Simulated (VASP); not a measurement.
# NaPt3 (Cmmm) in VASP: single point with PBE

Aim: the single point of NaPt3 with PBE.

All numbers are computed with VASP 6.6.1; they aren't measurements. Logs are shortened: lines on timing, memory, paths and dates and some standing lists are left out, and cuts for length are marked.

## (1) The cell of the first run

The structure is orthorhombic, space group Cmmm (No. 65). The conventional cell has a = 7.054 Å, b = 9.962 Å, c = 3.093 Å, α = 90.00°, β = 90.00°, γ = 90.00°. Within 4.1 Å of Pt (site symmetry 2/m) lie 8 Pt at 3.09 to 3.53 Å and 4 Na at 3.42 Å. Within 4.1 Å of Pt (site symmetry mmm) lie 10 Pt at 3.09 to 3.42 Å and 2 Na at 3.53 Å. Within 4.1 Å of Na (site symmetry mmm) lie 2 Na at 3.09 Å and 10 Pt at 3.42 to 3.53 Å.

## (2) Single point, PBE

INCAR

```
SYSTEM = NaPt3
PREC = Accurate
ENCUT = 500
EDIFF = 1E-6
ISMEAR = -1
SIGMA = 0.0933
LREAL = .False.
LASPH = .True.
NELM = 120
ALGO = Normal
ISIF = 2
LWAVE = .False.
LCHARG = .False.
GGA = PE
NBANDS = 47
GGA_COMPAT = .False.
```

KPOINTS

```
regular mesh
0
Gamma
  7 7 7
  0 0 0
```

POSCAR

```
NaPt3
1.0
    0.0000000000      0.0000000000      6.1861450000
    4.9810840000     -3.5271880000      3.0930730000
    4.9810840000      3.5271880000     -3.0930730000
Pt Na
6 2
Direct
    0.5000000000      0.0000000000      0.5000000000
    0.0000000000      0.0000000000      0.5000000000
    0.5000000000      0.5000000000      0.0000000000
    0.0000000000      0.5000000000      0.0000000000
    0.5000000000      0.5000000000      0.5000000000
    0.0000000000      0.5000000000      0.5000000000
    0.5000000000      0.0000000000      0.0000000000
    0.0000000000      0.0000000000      0.0000000000
```

Potentials or basis: VASP PAW PBE potentials, release 64 (Pt, Na_pv).

Started as:

```
> cat potpaw_PBE.64/Pt/POTCAR potpaw_PBE.64/Na_pv/POTCAR > POTCAR
> mpirun -np 1 vasp_std > vasp.out
```

OUTCAR:

```text
SYSTEM = NaPt3
   PREC = Accurate
   ENCUT = 500
   EDIFF = 1E-6
   ISMEAR = -1
   LREAL = .False.
   LASPH = .True.
   NELM = 120
   ISIF = 2
   GGA = PE

 ion  position               nearest neighbor table
   1  0.500  0.000  0.500-   2 3.09   2 3.09   6 3.42   6 3.42   5 3.42   5 3.42
   2  0.000  0.000  0.500-   1 3.09   1 3.09   5 3.42   5 3.42   6 3.42   6 3.42
   3  0.500  0.500  0.000-   4 3.09   4 3.09   6 3.42   6 3.42   5 3.42   5 3.42
   4  0.000  0.500  0.000-   3 3.09   3 3.09   5 3.42   5 3.42   6 3.42   6 3.42
   5  0.500  0.500  0.500-   6 3.09   6 3.09   2 3.42   2 3.42   4 3.42   4 3.42   1 3.42   3 3.42
                             3 3.42   1 3.42
   6  0.000  0.500  0.500-   5 3.09   5 3.09   1 3.42   1 3.42   3 3.42   3 3.42   2 3.42   2 3.42
                             4 3.42   4 3.42
   7  0.500  0.000  0.000-
   8  0.000  0.000  0.000-

  LATTYP: Found a body centered orthorhombic cell.
 ALAT       =     6.1861450000
 B/A-ratio  =     1.1403508970
 C/A-ratio  =     1.6104000149

  Lattice vectors:

 A1 = (  -4.9810840000,   3.5271880000,  -3.0930730000)
 A2 = (  -4.9810840000,  -3.5271880000,   3.0930730000)
 A3 = (   4.9810840000,   3.5271880000,   3.0930720000)

Analysis of symmetry for initial positions (statically):
=====================================================================
 Subroutine PRICEL returns following result:

  LATTYP: Found a base centered orthorhombic cell.
 ALAT       =     7.0543760000
 B/A-ratio  =     1.4121969115
 C/A-ratio  =     0.4384615308

  Lattice vectors:

 A1 = (  -4.9810840000,  -3.5271880000,   0.0000005000)
 A2 = (   4.9810840000,  -3.5271880000,   0.0000005000)
 A3 = (   0.0000000000,   0.0000000000,   3.0930725000)

   2 primitive cells build up your supercell.

 Routine SETGRP: Setting up the symmetry group for a
 body centered orthorhombic supercell.

 Subroutine GETGRP returns: Found  8 space group operations
 (whereof  8 operations were pure point group operations)
 out of a pool of  8 trial point group operations.

The static configuration has the point symmetry D_2h.

Analysis of symmetry for dynamics (positions and initial velocities):
=====================================================================
 Subroutine PRICEL returns following result:

  LATTYP: Found a base centered orthorhombic cell.
 ALAT       =     7.0543760000
 B/A-ratio  =     1.4121969115
 C/A-ratio  =     0.4384615308

  Lattice vectors:

 A1 = (  -4.9810840000,  -3.5271880000,   0.0000005000)
 A2 = (   4.9810840000,  -3.5271880000,   0.0000005000)
 A3 = (   0.0000000000,   0.0000000000,   3.0930725000)

   2 primitive cells build up your supercell.

 Routine SETGRP: Setting up the symmetry group for a
 body centered orthorhombic supercell.

 Subroutine GETGRP returns: Found  8 space group operations
 (whereof  8 operations were pure point group operations)
 out of a pool of  8 trial point group operations.

The dynamic configuration has the point symmetry D_2h.

 Subroutine INISYM returns: Found  8 space group operations
 (whereof  8 operations are pure point group operations),
 and found     2 'primitive' translations

----------------------------------------------------------------------------------------

                                     Primitive cell

  volume of cell :     108.6857

  direct lattice vectors                    reciprocal lattice vectors
    -4.981084000 -3.527188000  0.000000500    -0.100379757 -0.141755982  0.000000000
     4.981084000 -3.527188000  0.000000500     0.100379757 -0.141755982  0.000000000
     0.000000000  0.000000000  3.093072500     0.000000000  0.000000046  0.323303123

  length of vectors
     6.103462378  6.103462378  3.093072500     0.173697594  0.173697594  0.323303123

  position of ions in fractional coordinates (direct lattice)
     0.500000000  1.000000000  0.500000000
     0.000000000  0.500000000  0.500000000
     0.500000000  0.500000000  0.000000000
     0.000000000  0.000000000  0.000000000

  ion indices of the primitive-cell ions
   primitive index   ion index
                 1           1
                 2           3
                 3           5
                 4           7

----------------------------------------------------------------------------------------

 KPOINTS: regular mesh

Automatic generation of k-mesh.
 Grid dimensions read from file:
 generate k-points for:    7    7    7

 Generating k-lattice:

  Cartesian coordinates                     Fractional coordinates (reciprocal lattice)
     0.000000000  0.020250858  0.023093080     0.142857143 -0.000000000  0.000000000
     0.014339965 -0.020250855  0.000000000     0.000000000  0.142857143  0.000000000
     0.014339965  0.020250855  0.000000000     0.000000000  0.000000000  0.142857143

  Length of vectors
     0.030714615  0.024813942  0.024813942

  Shift w.r.t. Gamma in fractional coordinates (k-lattice)
     0.000000000  0.000000000  0.000000000

 Subroutine IBZKPT returns following result:
 ===========================================

 Found     64 irreducible k-points:

 Following reciprocal coordinates:
            Coordinates               Weight
  0.000000  0.000000  0.000000      1.000000
  0.142857  0.000000  0.000000      4.000000
  0.285714  0.000000 -0.000000      4.000000
  0.428571  0.000000 -0.000000      4.000000
  0.000000  0.142857  0.000000      4.000000
  0.142857  0.142857  0.000000      4.000000
[... 16 lines left out ...]
 -0.428571  0.428571  0.000000      8.000000
 -0.285714  0.428571  0.000000      8.000000
 [... further k-points ...]
   k-points           NKPTS =     64   k-points in BZ     NKDIM =     64   number of bands    NBANDS=     47
   number of dos      NEDOS =    301   number of ions     NIONS =      8
   total plane-waves  NPLWV = 120000
   dimension x,y,z NGX =    48 NGY =   50 NGZ =   50
   dimension x,y,z NGXF=    96 NGYF=  100 NGZF=  100
   ions per type =               6   2
   NGX,Y,Z   is equivalent  to a cutoff of  12.90, 12.15, 12.15 a.u.
   NGXF,Y,Z  is equivalent  to a cutoff of  25.80, 24.30, 24.30 a.u.
 SYSTEM =  NaPt3
   PREC   = accura    normal or accurate (medium, high low for compatibility)
   ISTART =      0    job   : 0-new  1-cont  2-samecut
   ICHARG =      2    charge: 1-file 2-atom 10-const
   ISPIN  =      1    spin polarized calculation?
   LNONCOLLINEAR =      F non collinear calculations
   LSORBIT =      F    spin-orbit coupling
   LASPH  =      T    aspherical Exc in radial PAW
   ENCUT  =  500.0 eV  36.75 Ry    6.06 a.u.  11.28 12.48 12.48*2*pi/ulx,y,z
   NELM   =    120;   NELMIN=  2; NELMDL= -5     # of ELM steps
   EDIFF  = 0.1E-05   stopping-criterion for ELM
   LREAL  =      F    real-space projection
   EDIFFG = 0.1E-04   stopping-criterion for IOM
   NSW    =      0    number of steps for IOM
   IBRION =     -1    ionic relax: 0-MD 1-quasi-New 2-CG
   NFREE  =      0    steps in history (QN), initial steepest desc. (CG)
   ISIF   =      2    stress and relaxation
   ISYM   =      2    0-nonsym 1-usesym 2-fastsym
   POTIM  = 0.5000    time-step for ionic-motion
   TEBEG  =    0.0;   TEEND  =   0.0 temperature during run
   PSTRESS=    0.0 pullay stress
   NELECT =      74.0000    total number of electrons
   NUPDOWN=      -1.0000    fix difference up-down
   EMIN   =  10.00;   EMAX   =-10.00  energy-range for DOS
   EFERMI =   0.00;   METHOD = LEGACY
   ISMEAR =    -1;   SIGMA  =   0.09  broadening in eV -4-tet -1-fermi 0-gaus
   EFERMI_NEDOS =   21; number of points for ismear=-14 and -15
   IALGO  =     38    algorithm
   IMIX   =      4    mixing-type and parameters
     AMIX     =   0.40;   BMIX     =  1.00
     AMIX_MAG =   1.60;   BMIX_MAG =  1.00
  volume/ion in A,a.u.               =      27.17       183.36
  Fermi-wavevector in a.u.,A,eV,Ry     =   1.143101  2.160147 17.778455  1.306680
  Thomas-Fermi vector in A             =   2.279797
   LORBIT       =      0    0 simple, 1 ext, 2 COOP (PROOUT), +10 PAW based schemes
   GGA     = PE    functional components
   LHFCALC =     F    Hartree Fock is set to
   AEXX    =    0.0000 exact exchange contribution
   IVDW    =     0    specifies the selected vdW correction
   LEPSILON=     F    determine dielectric tensor
   LRPA    =     F    only Hartree local field effects (RPA)
 non-spin polarized calculation
  energy-cutoff  :      500.00
  volume of cell :      217.37
 maximum number of plane-waves:      5545
 NGX is ok and might be reduce to    48

 number of electron      74.0000015 magnetization

 Free energy of the ion-electron system (eV)
  ---------------------------------------------------
  ext. energy  EPLUGINS =         0.00000000
  ---------------------------------------------------
  free energy    TOTEN  =       -30.67063073 eV

  energy without entropy =      -30.27664893  energy(sigma->0) =      -30.47363983

 E-fermi :   2.2520     XC(G=0):  -9.3772

 val. band max:        2.2511309225   @ k =   0.0000  -0.2857   0.1429
 cond. band min:       2.2521136033   @ k =   0.1429   0.0000   0.0000
 fundamental gap:      0.0009826808
 Fermi energy:         2.2519958832

 k-point     1 :       0.0000    0.0000    0.0000
  band No.  band energies     occupation
      1     -21.3247      2.00000
      2     -21.2152      2.00000
      3     -21.1771      2.00000
      4     -21.1719      2.00000
      5     -21.1645      2.00000
      6     -21.1590      2.00000
[... 39 lines left out ...]
     46       5.5611      0.00000
     47       5.8821      0.00000

 k-point     2 :       0.1429    0.0000    0.0000
  band No.  band energies     occupation
      1     -21.3194      2.00000
      2     -21.2207      2.00000
      3     -21.1765      2.00000
      4     -21.1713      2.00000
      5     -21.1651      2.00000
      6     -21.1597      2.00000
[... 39 lines left out ...]
     46       6.0178      0.00000
     47       6.3358      0.00000

 k-point     3 :       0.2857    0.0000   -0.0000
  band No.  band energies     occupation
      1     -21.3043      2.00000
      2     -21.2360      2.00000
      3     -21.1748      2.00000
      4     -21.1696      2.00000
      5     -21.1669      2.00000
      6     -21.1615      2.00000
[... 1039 lines left out ...]
     46       6.7137      0.00000
     47       7.8913      0.00000

 k-point    24 :      -0.2857    0.4286    0.0000
  band No.  band energies     occupation
      1     -21.3044      2.00000
      2     -21.2360      2.00000
      3     -21.1748      2.00000
      4     -21.1697      2.00000
      5     -21.1669      2.00000
      6     -21.1615      2.00000
[... 39 lines left out ...]
     46       7.2278      0.00000
     47       7.6043      0.00000

 [... further k-points ...]
[... 5 lines left out ...]
  --------------------------------------------------------------------------------------
  -------------------------------------------------------------------------------------
  Total      -25.5675972    -24.6401731    -27.6073022      0.0000000      0.0000035      0.0000000
  in kB     -188.4507771   -181.6150239   -203.4848057      0.0000000      0.0000257      0.0000000
  external PRESSURE =    -191.1835356 kB  Pullay stress =       0.0000000 kB

 VOLUME and BASIS-vectors are now :
 -----------------------------------------------------------------------------
  energy-cutoff  :      500.00
  volume of cell :      217.37
      direct lattice vectors                 reciprocal lattice vectors
     0.000000000  0.000000000  6.186145000     0.000000000  0.141756005  0.161651562
     4.981084000 -3.527188000  3.093073000     0.100379757 -0.141755982  0.000000000
     4.981084000  3.527188000 -3.093073000     0.100379757  0.141755982  0.000000000

 POSITION                                       TOTAL-FORCE (eV/Angst)
 -----------------------------------------------------------------------------------
      2.49054      1.76359      1.54654        -0.000000      0.000000      0.000000
      2.49054      1.76359     -1.54654         0.000000      0.000000      0.000000
      2.49054     -1.76359      4.63961        -0.000000      0.000000      0.000000
      2.49054     -1.76359      1.54654         0.000000     -0.000000     -0.000000
      4.98108      0.00000      3.09307         0.000000      0.000000      0.000000
      4.98108      0.00000      0.00000         0.000000     -0.000000     -0.000000
      0.00000      0.00000      3.09307         0.000000     -0.000000      0.000000
      0.00000      0.00000      0.00000         0.000000     -0.000000     -0.000000
 -----------------------------------------------------------------------------------
    total drift:                                0.000000      0.000000     -0.000000

  FREE ENERGIE OF THE ION-ELECTRON SYSTEM (eV)
  ---------------------------------------------------
  free  energy   TOTEN  =       -30.6706307320 eV

  energy  without entropy=      -30.2766489323  energy(sigma->0) =      -30.47363983
```

It took 18 min on 1 thread of Intel Xeon 8259CL, shared host; peak memory 0.6 GiB.

What came out:

```yaml
Free_energy: -30.6706 eV
Pressure: -19.1 GPa
Band_gap_on_the_k_mesh: zero (bands 37 and 38 overlap by 0.82 eV)
```

Stress tensor (GPa, compression positive):
```
-18.85   0.00   0.00
  0.00 -18.16   0.00
  0.00   0.00 -20.35
```

Levels at points of the mesh, in eV from the Fermi level:
```tsv
k point	band 33	band 34	band 35	band 36	band 37	band 38	band 39	band 40	band 41	band 42
(0.00, 0.00, 0.00)	0.05	0.09	0.10	0.16	0.33	1.32	1.52	1.57	1.96	2.08
```

Caveat: the cell stands under tension; spin-orbit coupling is left out, which moves the levels of the heavy elements.
